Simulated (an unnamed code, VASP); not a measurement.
## VO2 in VASP and in the unnamed code

File INCAR:

```
PREC = Accurate
ENCUT = 600
EDIFF = 1E-6
ISMEAR = -1
SIGMA = 0.05
LREAL = False
LASPH = True
NELM = 200
ALGO = Normal
ISIF = 2
LWAVE = False
LCHARG = False
ISPIN = 2
MAGMOM = 2 2 0 0 0 0
LORBIT = 11
LMAXMIX = 4
GGA = RP
NBANDS = 38
GGA_COMPAT = False
```

The input KPOINTS:

```
regular mesh
0
Gamma
  6 6 9
```

POSCAR

```
VO2
1.0
    4.5072020454      0.0000000000      0.0000000000
    0.0000000000      4.5072020454      0.0000000000
    0.0000000000      0.0000000000      3.0444500000
V O
2 4
Direct
    0.5000000000      0.5000000000      0.5000000000
    0.0000000000      0.0000000000      0.0000000000
    0.2003580000      0.7996420000      0.5000000000
    0.7996420000      0.2003580000      0.5000000000
    0.7003580000      0.7003580000      0.0000000000
    0.2996420000      0.2996420000      0.0000000000
```

The input input.yaml:

```yaml
crystal:
  lattice:
    - [4.5072020454, 0.0, 0.0]
    - [0.0, 4.5072020454, 0.0]
    - [0.0, 0.0, 3.04445]
  atoms:
    - { symbol: V, position: [0.5, 0.5, 0.5], spin: 2.0 }
    - { symbol: V, position: [0.0, 0.0, 0.0], spin: 2.0 }
    - { symbol: O, position: [0.200358, 0.799642, 0.5] }
    - { symbol: O, position: [0.799642, 0.200358, 0.5] }
    - { symbol: O, position: [0.700358, 0.700358, 0.0] }
    - { symbol: O, position: [0.299642, 0.299642, 0.0] }
hamiltonian:
  xc: rpbe
  pseudopotentials: { kind: paw }
magnetization:
  spin_polarized: true
kpoints:
  mp_grid: { grid: [6, 6, 9] }
  band_path:
    path:
      - [[0.0, 0.0, 0.0], [0.0, 0.5, 0.0], [0.5, 0.5, 0.0], [0.0, 0.0, 0.0], [0.0, 0.0, 0.5], [0.0, 0.5, 0.5], [0.5, 0.5, 0.5], [0.0, 0.0, 0.5]]
      - [[0.0, 0.5, 0.0], [0.0, 0.5, 0.5]]
      - [[0.5, 0.5, 0.0], [0.5, 0.5, 0.5]]
    npoints: 14
scf:
  occupations: { method: fermi_dirac, width: 0.05 }
  n_extra_bands: 15
output:
  forces: true
  stress: true
  eigenvalues: true
  fatbands: false
```

Alike in both runs: functional RPBE; k mesh 6 × 6 × 9; occupations fermi-dirac, width 0.05 eV; collinear spin.

|  | VASP | unnamed code |
| --- | --- | --- |
| version | VASP 6.6.1 | unnamed code |
| potentials or method | VASP PAW PBE potentials, release 64 (V_sv, O) | unnamed-code PAW |
| plane-wave cutoff (eV) | 600 | 420 |
| valence electrons in the cell | 50 | 50 |
| task | single point | band structure |

The unnamed code gave:

| Quantity | Value |
| --- | --- |
| gap on the k mesh at the Fermi level (eV) | none |
| pressure (GPa) | -3.6 |
| traceless stress, the component that is largest in VASP (GPa) | -11.31 |
| rms of the force components (eV/Å) | 0.104 |
| net moment per atom (μB) | 0.33 |
| size of the moment on the site where the two differ most (μB) | 0.87 |

Question: What did VASP give for the same quantities?

Answer: gap on the k mesh at the Fermi level (eV): none; pressure (GPa): -3.1; traceless stress, the component that is largest in VASP (GPa): -11.15; rms of the force components (eV/Å): 0.103; net moment per atom (μB): 0.33; size of the moment on the site where the two differ most (μB): 1.10.

VASP's potentials were made for PBE, not for RPBE. Site moments also hang on the region over which each program counts them. Atom by atom the forces differ by 0.001 eV/Å (rms over components). A gap of «none» marks a metal or a gap that the smearing closes. With one functional, cell and mesh, what is left measures potentials, basis and numerics.

Cost of the runs:

|  | VASP | unnamed code |
| --- | --- | --- |
| wall time | not given | 42 s |
| run on | 1 core | 2 threads |
| processor | virtual AMD Turin | AMD EPYC (Zen 3) |
| launch command | `mpirun -np 1 vasp_std > vasp.out` | `dft run input.yaml --threads 2 --pin off --max-ram 5120MiB --backend cpu --events-out ev --progress --plain --runs-dir out` |

Each run was timed once on a host shared with other jobs, which can slow it. A time includes anything else that the run computed. The unnamed code was a development build. These times show the scale of the cost.
